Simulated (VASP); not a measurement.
Hf2S: relaxation of cell and atoms with PBE

System: Hf2S, a slab with vacuum.

```xyz
3
Lattice="3.2413 0.0000 0.0000 -1.6206 2.8070 0.0000 0.0000 0.0000 30.9680" Properties=species:S:1:pos:R:3 pbc="T T T"
S     0.0000    0.0000   11.0000
Hf    0.0000    1.8714   12.7489
Hf    0.0000    1.8714    9.2511
```

```json
{
 "Program": "VASP 6.6.1",
 "Task": "relaxation of cell and atoms",
 "Functional": "PBE",
 "Potentials or basis": "VASP PAW PBE potentials, release 64 (S, Hf_pv)",
 "Cutoff": "500 eV",
 "k mesh": "15 × 15 × 1",
 "Occupations": "fermi-dirac, width 0.05 eV",
 "Spin": "no spin polarisation",
 "Dipole correction": "yes",
 "Further INCAR settings": "ALGO = Normal; EDIFF = 1e-07; NELMDL = -8; IBRION = 2; EDIFFG = -0.01; NSW = 32; ISIF = 3"
}
```

```
Relaxed cell                          : a = 3.235 Å, b = 3.235 Å, c = 30.915 Å, α = 90.00°, β = 90.00°, γ = 120.00°
Space group after relaxing (to 0.1 Å) : P-6m2 (No. 187)
Energy gained by relaxing             : 0.3 meV/atom
Ionic steps                           : 3
Band gap on the k mesh                : zero (bands 13 and 14 overlap by 0.61 eV)
```

The path:
| step | energy change (eV) | largest force (eV/Å) | pressure (GPa) | volume (Å³) |
| --- | --- | --- | --- | --- |
| 1 | 0.0000 | 0.0642 | -0.14 | 281.76 |
| 2 | 0.0005 | 0.0898 | 0.19 | 278.31 |
| 3 | -0.0008 | 0.0019 | 0.00 | 280.25 |

Final structure:
```cif
data_structure
_symmetry_space_group_name_H-M 'P 1'
_symmetry_Int_Tables_number 1
_cell_length_a 3.2354
_cell_length_b 3.2354
_cell_length_c 30.9148
_cell_angle_alpha 90.000
_cell_angle_beta 90.000
_cell_angle_gamma 120.000
_cell_volume 280.25
loop_
_atom_site_label
_atom_site_type_symbol
_atom_site_fract_x
_atom_site_fract_y
_atom_site_fract_z
_atom_site_occupancy
S1 S 0.00000 0.00000 0.35521 1
Hf1 Hf 0.33333 0.66667 0.41164 1
Hf2 Hf 0.33333 0.66667 0.29877 1
```

Levels at points of the mesh, in eV from the Fermi level:
```
           k point  band 10  band 11  band 12  band 13  band 14  band 15  band 16  band 17
(0.00, 0.00, 0.00)    -2.93    -2.93    -0.98    -0.55     0.80     0.91     0.91     1.62
```

Wall time 10 min on 1 thread of Oxide Virtual Turin-like Processor (shared host), peak memory 0.42 GiB.

Caveat: the relaxation moved the vacuum too, so the length across it says nothing of the material; spin-orbit coupling is left out, which moves the levels of the heavy elements.
